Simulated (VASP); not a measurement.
The system is Fe2O3.

```xyz
10
Lattice="2.5190 1.4543 4.5907 -2.5190 1.4543 4.5907 0.0000 -2.9087 4.5907" Properties=species:S:1:pos:R:3 pbc="T T T"
Fe    0.0000    0.0000    4.8932
Fe    0.0000    0.0000    1.9928
Fe    0.0000    0.0000    8.8788
Fe    0.0000    0.0000   11.7792
O     0.7706   -1.5740    8.0337
O    -1.7484    0.1197    8.0337
O     0.9779    1.4543    8.0337
O    -0.7706    1.5740    5.7383
O     1.7484   -0.1197    5.7383
O    -0.9779   -1.4543    5.7383
```

- Program: VASP 6.6.1
- Task: relaxation of cell and atoms
- Functional: PBE
- Dispersion: D4
- Potentials or basis: VASP PAW PBE potentials, release 64 (Fe, O)
- Cutoff: 600 eV
- k mesh: 7 × 7 × 7
- Occupations: fermi-dirac, width 0.05 eV
- Spin: collinear spin, ferromagnetic start
- Starting moments: [3.0, 3.0, 3.0, 3.0, 0.0, 0.0, 0.0, 0.0, 0.0, 0.0] μB

At the start: pressure -9.1 GPa; volume 10.09 Å³/atom.

Problem. How do energy, volume and symmetry change on relaxing?

Solution. Over 13 steps the energy falls by 67.7 meV/atom and the volume is 8.65 Å³/atom (-14.3 %); space group R-3c (No. 167, to 0.1 Å) before and after; moment 4.00 μB per cell.

The path:
```tsv
step	energy change (eV)	largest force (eV/Å)	pressure (GPa)	volume (Å³)
1	0.0000	0.8656	-9.11	100.91
2	-0.1597	0.9807	-15.48	92.75
3	3.0694	2.2811	88.97	70.95
4	-0.5195	0.8847	-3.97	88.01
5	-0.5699	0.7181	3.58	85.55
6	-0.6507	0.2211	2.76	85.78
7	-0.6522	0.2177	2.81	85.75
8	-0.6512	0.0944	-4.52	87.95
9	-0.6680	0.0580	-0.90	86.82
10	-0.6744	0.0654	-0.14	86.52
11	-0.6748	0.0889	0.15	86.42
12	-0.6765	0.0145	0.09	86.45
13	-0.6765	0.0044	0.07	86.46
```

Final structure:
```
Fe O
1.0
     2.37740    1.37260    4.41565
    -2.37740    1.37260    4.41565
     0.00000   -2.74519    4.41565
Fe O
4 6
Direct
  0.34578 0.34578 0.34578
  0.15422 0.15422 0.15422
  0.65422 0.65422 0.65422
  0.84578 0.84578 0.84578
  0.56361 0.25000 0.93639
  0.25000 0.93639 0.56361
  0.93639 0.56361 0.25000
  0.43639 0.75000 0.06361
  0.75000 0.06361 0.43639
  0.06361 0.43639 0.75000
```

Caveat: the run started ferromagnetic, and an antiferromagnetic order may lie lower in energy.

Run time: the PBE+D4 cell relaxation behind this (10 atoms in its input) took 80 min (wall time) on 4 MPI ranks of virtual AMD Turin. Command: `mpirun -np 4 vasp_std > vasp.out`. The host was shared with other jobs.
